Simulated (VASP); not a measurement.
SnGe5: single point with PBE

Crystal: SnGe5.

```
CELL_PARAMETERS angstrom
4.13925 0.00000 0.00000
-2.06963 3.58470 0.00000
0.00000 0.00000 10.07272
ATOMIC_POSITIONS crystal
Ge 0.00000 0.00000 0.98634
Ge 0.66667 0.33333 0.66600
Ge 0.33333 0.66667 0.34710
Ge 0.66667 0.33333 0.91057
Ge 0.33333 0.66667 0.59055
Sn 0.00000 0.00000 0.24943
```

```json
{
  "Program": "VASP 6.6.1",
  "Task": "single point",
  "Functional": "PBE",
  "Potentials or basis": "VASP PAW PBE potentials, release 64 (Ge_d, Sn_d)",
  "Cutoff": "520 eV",
  "k mesh": "12 × 12 × 4",
  "Occupations": "fermi-dirac, width 0.02 eV",
  "Spin": "no spin polarisation"
}
```

```
Pressure               : 2.4 GPa
Largest force          : 0.091 eV/Å
Band gap on the k mesh : zero (bands 42 and 43 overlap by 0.16 eV)
```

Forces on the atoms (eV/Å):
```
Ge   0.000  0.000  0.091
Ge   0.000  0.000  0.027
Ge   0.000  0.000 -0.015
Ge   0.000  0.000 -0.028
Ge   0.000  0.000 -0.048
Sn   0.000  0.000 -0.028
```

Stress tensor (GPa, compression positive):
```
2.13 0.00 0.00
0.00 2.13 0.00
0.00 0.00 2.89
```

Levels at points of the mesh, in eV from the Fermi level:
```csv
k point,band 39,band 40,band 41,band 42,band 43,band 44,band 45,band 46
"(0.00, 0.00, 0.00)",-1.04,-0.76,-0.40,0.01,0.12,0.12,0.94,2.39
"(0.50, 0.00, 0.00)",-2.97,-2.83,-2.08,-1.61,0.58,0.77,1.22,1.81
"(0.00, 0.00, 0.50)",-0.81,-0.81,-0.36,-0.15,-0.15,0.17,1.49,2.92
"(0.50, 0.00, 0.50)",-2.91,-2.49,-1.34,-1.27,-0.01,0.70,1.27,2.51
```

It took 4.9 min on 1 thread of AMD EPYC 9R45 96-Core Processor (Zen 5), with other jobs on the host, peak memory 0.5 GiB.

Caveat: semilocal functionals underestimate gaps, and a narrow one can read as zero; spin-orbit coupling is left out, which moves the levels of the heavy elements.
